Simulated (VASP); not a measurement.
# SiC (I-4m2) in VASP: single point with HSE06

Aim: the single point of SiC with HSE06.

Everything below comes from runs of VASP 6.6.1. Logs are shortened: lines on timing, memory, paths and dates and some standing lists are left out, and cuts for length are marked.

### 1 The cell of the first run

It takes space group I-4m2 (No. 119, tetragonal). The conventional cell has a = 3.202 Å, b = 3.202 Å, c = 4.356 Å, α = 90.00°, β = 90.00°, γ = 90.00°. Within 2.6 Å of Si (site symmetry -4m2) lie 4 C at 1.94 Å. C (site symmetry -4m2) has 4 Si at 1.94 Å within 2.6 Å.

### 2 Single point, HSE06 (biaxial xy strain +4.0%)

Input file POSCAR:

```
SiC
1.0
    0.0000000000      2.2643005268      2.1780497564
    2.2643005268      0.0000000000      2.1780497564
    2.2643005268      2.2643005268      0.0000000000
Si C
1 1
Direct
    0.2500000000      0.2500000000      0.2500000000
    0.0000000000      0.0000000000      0.0000000000
```

Input file INCAR.step1:

```
ALGO     = Normal         # electronic algorithm
EDIFF    = 1E-5           # SCF threshold, eV
ENCUT    = 520            # plane-wave cutoff, eV
GGA      = PE             # functional
ISIF     = 2              # what is computed and relaxed
ISMEAR   = 0              # smearing method
LASPH    = True           # aspherical terms in the spheres
LCHARG   = False          # write CHGCAR
LREAL    = False          # projectors in reciprocal space
LWAVE    = True           # write WAVECAR
NBANDS   = 11             # bands
NELM     = 100            # most SCF steps
PREC     = Accurate       # precision mode
SIGMA    = 0.01           # smearing width, eV
```

Input file INCAR.step2:

```
ALGO     = Normal         # electronic algorithm
EDIFF    = 1E-7           # SCF threshold, eV
ENCUT    = 520            # plane-wave cutoff, eV
GGA      = PE             # functional
HFSCREEN = 0.2079         # screening, 1/A
ISIF     = 2              # what is computed and relaxed
ISMEAR   = 0              # smearing method
ISTART   = 1            
LASPH    = True           # aspherical terms in the spheres
LCHARG   = False          # write CHGCAR
LHFCALC  = True           # exact exchange
LREAL    = False          # projectors in reciprocal space
LWAVE    = False          # write WAVECAR
NBANDS   = 11             # bands
NELM     = 100            # most SCF steps
PREC     = Accurate       # precision mode
PRECFOCK = Normal       
SIGMA    = 0.01           # smearing width, eV
```

Input file KPOINTS:

```
k-points
0
Gamma
  8 8 8
```

Potentials or basis: VASP PAW PBE potentials, release 64 (Si, C).

Run with:

```sh
$ cat potpaw_PBE.64/Si/POTCAR potpaw_PBE.64/C/POTCAR > POTCAR
$ cp INCAR.step1 INCAR
$ mpirun -np 1 vasp_std > vasp.out
$ cp INCAR.step2 INCAR
$ mpirun -np 1 vasp_std > vasp.out
```

OUTCAR:

```text
EDIFF = 1E-7
   ENCUT = 520
   GGA = PE
   HFSCREEN = 0.2079
   ISIF = 2
   ISMEAR = 0
   ISTART = 1
   LASPH = True
   LHFCALC = True
   LREAL = False
   NELM = 100
   PREC = Accurate
   PRECFOCK = Normal

 ion  position               nearest neighbor table
   1  0.250  0.250  0.250-   2 1.94   2 1.94   2 1.94   2 1.94
   2  0.000  0.000  0.000-   1 1.94   1 1.94   1 1.94   1 1.94

  LATTYP: Found a body centered tetragonal cell.
 ALAT       =     3.2022045143
 C/A-ratio  =     1.3603439422

  Lattice vectors:

 A1 = (   0.0000000000,  -2.2643005268,  -2.1780497564)
 A2 = (   0.0000000000,   2.2643005268,  -2.1780497564)
 A3 = (   2.2643005268,   0.0000000000,   2.1780497564)

Analysis of symmetry for initial positions (statically):
=====================================================================
 Subroutine PRICEL returns:
 Original cell was already a primitive cell.

 Routine SETGRP: Setting up the symmetry group for a
 body centered tetragonal supercell.

 Subroutine GETGRP returns: Found  8 space group operations
 (whereof  8 operations were pure point group operations)
 out of a pool of 16 trial point group operations.

The static configuration has the point symmetry D_2d.

Analysis of symmetry for dynamics (positions and initial velocities):
=====================================================================
 Subroutine PRICEL returns:
 Original cell was already a primitive cell.

 Routine SETGRP: Setting up the symmetry group for a
 body centered tetragonal supercell.

 Subroutine GETGRP returns: Found  8 space group operations
 (whereof  8 operations were pure point group operations)
 out of a pool of 16 trial point group operations.

The dynamic configuration has the point symmetry D_2d.

 Subroutine INISYM returns: Found  8 space group operations
 (whereof  8 operations are pure point group operations),
 and found     1 'primitive' translations

----------------------------------------------------------------------------------------

                                     Primitive cell

  volume of cell :      22.3340

  direct lattice vectors                    reciprocal lattice vectors
     0.000000000  2.264300527  2.178049756    -0.220818745  0.220818745  0.229563167
     2.264300527  0.000000000  2.178049756     0.220818745 -0.220818745  0.229563167
     2.264300527  2.264300527  0.000000000     0.220818745  0.220818745 -0.229563167

  length of vectors
     3.141808017  3.141808017  3.202204514     0.387583647  0.387583647  0.387583647

  position of ions in fractional coordinates (direct lattice)
     0.250000000  0.250000000  0.250000000
     0.000000000  0.000000000  0.000000000

  ion indices of the primitive-cell ions
   primitive index   ion index
                 1           1
                 2           2

----------------------------------------------------------------------------------------

 KPOINTS: k-points

Automatic generation of k-mesh.
 Grid dimensions read from file:
 generate k-points for:    8    8    8

 Generating k-lattice:

  Cartesian coordinates                     Fractional coordinates (reciprocal lattice)
    -0.027602343  0.027602343  0.028695396     0.125000000  0.000000000  0.000000000
     0.027602343 -0.027602343  0.028695396     0.000000000  0.125000000  0.000000000
     0.027602343  0.027602343 -0.028695396     0.000000000  0.000000000  0.125000000

  Length of vectors
     0.048447956  0.048447956  0.048447956

  Shift w.r.t. Gamma in fractional coordinates (k-lattice)
     0.000000000  0.000000000  0.000000000

 Subroutine IBZKPT returns following result:
 ===========================================

 Found     59 irreducible k-points:

 Following reciprocal coordinates:
            Coordinates               Weight
  0.000000  0.000000  0.000000      1.000000
  0.125000  0.000000  0.000000      8.000000
  0.250000  0.000000  0.000000      8.000000
  0.375000  0.000000  0.000000      8.000000
  0.500000  0.000000  0.000000      4.000000
  0.125000  0.125000  0.000000      2.000000
[... 16 lines left out ...]
  0.250000  0.000000  0.125000     16.000000
  0.375000  0.000000  0.125000     16.000000
 [... further k-points ...]
   k-points           NKPTS =     59   k-points in BZ     NKDIM =    512   number of bands    NBANDS=     11
   number of dos      NEDOS =    301   number of ions     NIONS =      2
   total plane-waves  NPLWV =  13824
   dimension x,y,z NGX =    24 NGY =   24 NGZ =   24
   dimension x,y,z NGXF=    48 NGYF=   48 NGZF=   48
   ions per type =               1   1
   NGX,Y,Z   is equivalent  to a cutoff of  12.70, 12.70, 12.46 a.u.
   NGXF,Y,Z  is equivalent  to a cutoff of  25.40, 25.40, 24.92 a.u.
 SYSTEM =  unknown system
   PREC   = accura    normal or accurate (medium, high low for compatibility)
   ISTART =      1    job   : 0-new  1-cont  2-samecut
   ICHARG =      0    charge: 1-file 2-atom 10-const
   ISPIN  =      1    spin polarized calculation?
   LNONCOLLINEAR =      F non collinear calculations
   LSORBIT =      F    spin-orbit coupling
   LASPH  =      T    aspherical Exc in radial PAW
   ENCUT  =  520.0 eV  38.22 Ry    6.18 a.u.   5.84  5.84  5.95*2*pi/ulx,y,z
   NELM   =    100;   NELMIN=  2; NELMDL=  0     # of ELM steps
   EDIFF  = 0.1E-06   stopping-criterion for ELM
   LREAL  =      F    real-space projection
   EDIFFG = 0.1E-05   stopping-criterion for IOM
   NSW    =      0    number of steps for IOM
   IBRION =     -1    ionic relax: 0-MD 1-quasi-New 2-CG
   NFREE  =      0    steps in history (QN), initial steepest desc. (CG)
   ISIF   =      2    stress and relaxation
   ISYM   =      3    0-nonsym 1-usesym 2-fastsym
   POTIM  = 0.5000    time-step for ionic-motion
   TEBEG  =    0.0;   TEEND  =   0.0 temperature during run
   PSTRESS=    0.0 pullay stress
   NELECT =       8.0000    total number of electrons
   NUPDOWN=      -1.0000    fix difference up-down
   EMIN   =  10.00;   EMAX   =-10.00  energy-range for DOS
   EFERMI =   0.00;   METHOD = LEGACY
   ISMEAR =     0;   SIGMA  =   0.01  broadening in eV -4-tet -1-fermi 0-gaus
   EFERMI_NEDOS =   21; number of points for ismear=-14 and -15
   IALGO  =     38    algorithm
   IMIX   =      1    mixing-type and parameters
     AMIX     =   0.40;   BMIX     =  1.00
     AMIX_MAG =   1.60;   BMIX_MAG =  1.00
  volume/ion in A,a.u.               =      11.17        75.36
  Fermi-wavevector in a.u.,A,eV,Ry     =   1.162651  2.197093 18.391788  1.351758
  Thomas-Fermi vector in A             =   2.299210
   LORBIT       =      0    0 simple, 1 ext, 2 COOP (PROOUT), +10 PAW based schemes
   GGA     = PE    functional components
   LHFCALC =     T    Hartree Fock is set to
   PRECFOCK=normal    Normal, Fast or Accurate (Low or Medium for compatibility)
   ENCUT4O =  -1.0   cutoff for four orbital integrals eV
   NKREDX  =     1    reduce k-point grid by
   NKREDY  =     1    reduce k-point grid by
   NKREDZ  =     1    reduce k-point grid by
   AEXX    =    0.2500 exact exchange contribution
   HFSCREEN=    0.2079 screening length (either q_TF or 0.3 A-1)
   HFSCREENC=   0.2079 screening length for correlation (either q_TF or 0.3 A-1)
   ENCUTFOCK=  -1.0 apply spherical cutoff to Coloumb kernel
   IVDW    =     0    specifies the selected vdW correction
   LEPSILON=     F    determine dielectric tensor
   LRPA    =     F    only Hartree local field effects (RPA)
 non-spin polarized calculation
 Gauss-broadening in eV      SIGMA  =   0.01
  energy-cutoff  :      520.00
  volume of cell :       22.33
 maximum number of plane-waves:       620
  NGX = 18; NGY = 18; NGZ = 18

 number of electron       8.0000000 magnetization

 Free energy of the ion-electron system (eV)
  ---------------------------------------------------
  ext. energy  EPLUGINS =         0.00000000
  ---------------------------------------------------
  free energy    TOTEN  =       -17.30604102 eV

  energy without entropy =      -17.30604102  energy(sigma->0) =      -17.30604102

 E-fermi :   6.9344     XC(G=0):  -9.1050

 val. band max:        6.8567701768   @ k =   0.0000   0.0000   0.0000
 cond. band min:       8.7388572390   @ k =   0.5000   0.5000   0.0000
 fundamental gap:      1.8820870622
 Fermi energy:         6.9343986549

 k-point     1 :       0.0000    0.0000    0.0000
  band No.  band energies     occupation
      1      -9.6858      2.00000
      2       6.6044      2.00000
      3       6.6044      2.00000
      4       6.8568      2.00000
      5      13.2508      0.00000
      6      14.6375      0.00000
      7      14.7597      0.00000
      8      14.7597      0.00000
      9      21.6959      0.00000
     10      22.7717      0.00000
     11      23.4438      0.00000

 k-point     2 :       0.1250    0.0000    0.0000
  band No.  band energies     occupation
      1      -9.3739      2.00000
      2       5.0955      2.00000
      3       6.3626      2.00000
      4       6.5894      2.00000
      5      13.6207      0.00000
      6      14.9677      0.00000
      7      15.0963      0.00000
      8      15.2850      0.00000
      9      20.6365      0.00000
     10      21.3501      0.00000
     11      23.6295      0.00000

 k-point     3 :       0.2500    0.0000    0.0000
  band No.  band energies     occupation
      1      -8.4646      2.00000
      2       2.1240      2.00000
      3       5.8706      2.00000
      4       6.2001      2.00000
      5      13.1278      0.00000
      6      15.2552      0.00000
      7      15.5576      0.00000
      8      16.8695      0.00000
      9      20.7582      0.00000
     10      20.8663      0.00000
     11      22.7027      0.00000

 k-point     4 :       0.3750    0.0000    0.0000
  band No.  band energies     occupation
      1      -7.1008      2.00000
      2      -0.7304      2.00000
      3       5.4673      2.00000
      4       5.8871      2.00000
      5      12.6498      0.00000
      6      14.7934      0.00000
      7      15.3937      0.00000
      8      17.7277      0.00000
      9      22.3750      0.00000
     10      22.9522      0.00000
     11      23.1918      0.00000

 k-point     5 :       0.5000    0.0000    0.0000
  band No.  band energies     occupation
      1      -6.1232      2.00000
      2      -2.2344      2.00000
      3       5.3190      2.00000
      4       5.7733      2.00000
      5      12.4781      0.00000
      6      14.5426      0.00000
      7      15.2142      0.00000
      8      17.8060      0.00000
      9      23.4675      0.00000
     10      24.8314      0.00000
     11      25.1604      0.00000
[... 211 lines left out ...]
 k-point    21 :       0.5000    0.5000    0.0000
  band No.  band energies     occupation
      1      -4.4530      2.00000
      2      -1.2856      2.00000
      3       3.0741      2.00000
      4       3.0741      2.00000
      5       8.7389      0.00000
      6      11.3101      0.00000
      7      21.5814      0.00000
      8      21.5814      0.00000
      9      22.7323      0.00000
     10      27.7751      0.00000
     11      29.4871      0.00000

 k-point    22 :       0.1250    0.0000    0.1250
  band No.  band energies     occupation
      1      -9.2797      2.00000
      2       5.3631      2.00000
      3       5.9297      2.00000
      4       6.1297      2.00000
      5      13.5966      0.00000
      6      14.4121      0.00000
      7      15.5621      0.00000
      8      16.0091      0.00000
      9      18.8526      0.00000
     10      22.8734      0.00000
     11      24.9758      0.00000

 k-point    23 :       0.2500    0.0000    0.1250
  band No.  band energies     occupation
      1      -8.5769      2.00000
      2       3.1320      2.00000
      3       5.4149      2.00000
      4       5.6491      2.00000
      5      13.1716      0.00000
      6      14.8895      0.00000
      7      16.0677      0.00000
      8      16.7022      0.00000
      9      19.0201      0.00000
     10      22.6501      0.00000
     11      24.8284      0.00000

 k-point    24 :       0.3750    0.0000    0.1250
  band No.  band energies     occupation
      1      -7.3503      2.00000
      2       0.3337      2.00000
      3       4.8265      2.00000
      4       5.2307      2.00000
      5      12.9114      0.00000
      6      14.7619      0.00000
      7      16.5174      0.00000
      8      17.1321      0.00000
      9      20.7135      0.00000
     10      23.7032      0.00000
     11      24.5186      0.00000

 [... further k-points ...]
[... 5 lines left out ...]
  --------------------------------------------------------------------------------------
  -------------------------------------------------------------------------------------
  Total       -2.7917884     -2.7917884     -1.4241519      0.0000000      0.0000000     -0.0000000
  in kB     -200.2751922   -200.2751922   -102.1647229      0.0000000      0.0000000     -0.0000000
  external PRESSURE =    -167.5717024 kB  Pullay stress =       0.0000000 kB

 VOLUME and BASIS-vectors are now :
 -----------------------------------------------------------------------------
  energy-cutoff  :      520.00
  volume of cell :       22.33
      direct lattice vectors                 reciprocal lattice vectors
     0.000000000  2.264300527  2.178049756    -0.220818745  0.220818745  0.229563167
     2.264300527  0.000000000  2.178049756     0.220818745 -0.220818745  0.229563167
     2.264300527  2.264300527  0.000000000     0.220818745  0.220818745 -0.229563167

 POSITION                                       TOTAL-FORCE (eV/Angst)
 -----------------------------------------------------------------------------------
      1.13215      1.13215      1.08902        -0.000000     -0.000000     -0.000000
      0.00000      0.00000      0.00000         0.000000      0.000000      0.000000
 -----------------------------------------------------------------------------------
    total drift:                               -0.000000     -0.000000      0.000000

  FREE ENERGIE OF THE ION-ELECTRON SYSTEM (eV)
  ---------------------------------------------------
  free  energy   TOTEN  =       -17.3060410237 eV

  energy  without entropy=      -17.3060410237  energy(sigma->0) =      -17.30604102
```

It took 61 min on 1 thread of Intel Xeon Platinum 8375C at 2.90GHz (Ice Lake), shared host; peak memory 0.26 GiB.

Results:

| Quantity | Value |
| --- | --- |
| Free energy | -17.3060 eV |
| Pressure | -16.8 GPa |
| Band gap on the k mesh | 1.88 eV (least direct gap 5.56 eV) |

Stress tensor (GPa, compression positive):
```
-20.03   0.00   0.00
  0.00 -20.03   0.00
  0.00   0.00 -10.22
```

Caveat: the cell differs from its parent crystal (biaxial xy strain +4.0%); the stress differs along the axes, from -20 to -10 GPa; the PAW data sets were made with another functional, which shifts forces and pressure a little. A k mesh can miss the band edges.
